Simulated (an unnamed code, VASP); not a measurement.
One calculation of Hf2N, two programs

```
CELL_PARAMETERS angstrom
4.88451 0.00000 0.00000
0.00000 5.25216 0.00000
0.00000 0.00000 3.20058
ATOMIC_POSITIONS crystal
Hf 0.26780 0.32300 0.00000
Hf 0.73220 0.67700 0.00000
Hf 0.76780 0.17700 0.50000
Hf 0.23220 0.82300 0.50000
N 0.00000 0.00000 0.00000
N 0.50000 0.50000 0.50000
```

Change from the starting cell: mode 4 frozen in at -0.205 Å, normal strain along x -0.0700.

Alike in both runs: task single point; functional LDA; k mesh 8 × 8 × 12; occupations gaussian, width 0.15 eV; no spin polarisation.

|  | VASP | unnamed code |
| --- | --- | --- |
| version | VASP 6.6.1 | unnamed code |
| potentials or method | VASP PAW LDA potentials, release 64 (Hf_pv, N), cutoff 520 eV | scalar-relativistic, plane waves, PAW |
| valence electrons in the cell | 50 | 114 |

```csv
,VASP,unnamed code,unnamed code less VASP
gap on the k mesh at the Fermi level (eV),none,none,-
pressure (GPa),16.8,16.8,-0.03
"traceless stress, the component that is largest in VASP (GPa)",-9.32,-9.18,+0.142
rms of the force components (eV/Å),0.094,0.094,-0.0004
```

LDA's correlation is that of Perdew and Zunger in VASP and of Perdew and Wang (1992) in the unnamed code. Atom by atom the forces differ by 0.005 eV/Å (rms over components). A gap of «none» marks a metal or a gap that the smearing closes. VASP's potentials hold 50 valence electrons a cell and the unnamed code's 114, so a difference there can come from the potentials and not from the codes.

Neither program's run includes spin-orbit coupling.

Time and hardware:

- unnamed code: 50 s of wall time on 4 threads of an Arm Neoverse N1, started by `dft run input.yaml --threads 4 --pin off --max-ram 8192MiB --backend cpu --events-out ev --progress --plain --runs-dir out`.

Each time is that of a single run on a shared host, so it is rough. A time includes anything else that the run computed. The unnamed code was a development build.
